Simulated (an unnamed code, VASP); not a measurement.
BN in VASP and in the unnamed code

```
CELL_PARAMETERS angstrom
0.00000 -1.81300 -1.81300
0.00000 1.81300 -1.81300
3.62600 0.00000 0.00000
ATOMIC_POSITIONS crystal
B 0.47242 0.52758 0.50000
B 0.02758 0.97242 0.00000
N 0.97550 0.47550 0.25000
N 0.52450 0.02450 0.75000
```

Change from the starting cell: mode 4 (694.6 1/cm) frozen in, largest displacement -0.100 Å.

Alike in both runs: task single point; functional PBE; k mesh 10 × 10 × 6; occupations gaussian, width 0.05 eV; no spin polarisation.

|  | VASP | unnamed code |
| --- | --- | --- |
| version | VASP 6.6.1 | unnamed code |
| potentials or method | VASP PAW PBE potentials, release 64 (B, N) | scalar-relativistic, plane waves, PAW |
| plane-wave cutoff (eV) | 600 | 420 |
| valence electrons in the cell | 16 | 16 |

```tsv
	VASP	unnamed code	unnamed code less VASP
gap on the k mesh at the Fermi level (eV)	4.11	4.12	+0.011
least direct gap on the mesh (eV)	4.24	4.25	+0.010
pressure (GPa)	-0.8	-0.7	+0.06
traceless stress, the component that is largest in VASP (GPa)	2.11	2.10	-0.008
rms of the force components (eV/Å)	1.187	1.186	-0.0005
```

Atom by atom the forces differ by 0.003 eV/Å (rms over components).

How long it took:

|  | VASP | unnamed code |
| --- | --- | --- |
| wall time | not given | 1.4 s |
| run on | 1 core | 2 threads |
| processor | AMD EPYC 7R13 (Zen 3) | Arm Neoverse V2 |
| launch command | `mpirun -np 1 vasp_std > vasp.out` | `dft run input.yaml --threads 2 --pin off --max-ram 5120MiB --backend cpu --events-out ev --progress --plain --runs-dir out` |

Each time is that of a single run on a shared host, so it is rough. A run may also have computed things that aren't shown. The unnamed code was a development build. These times show the scale of the cost.
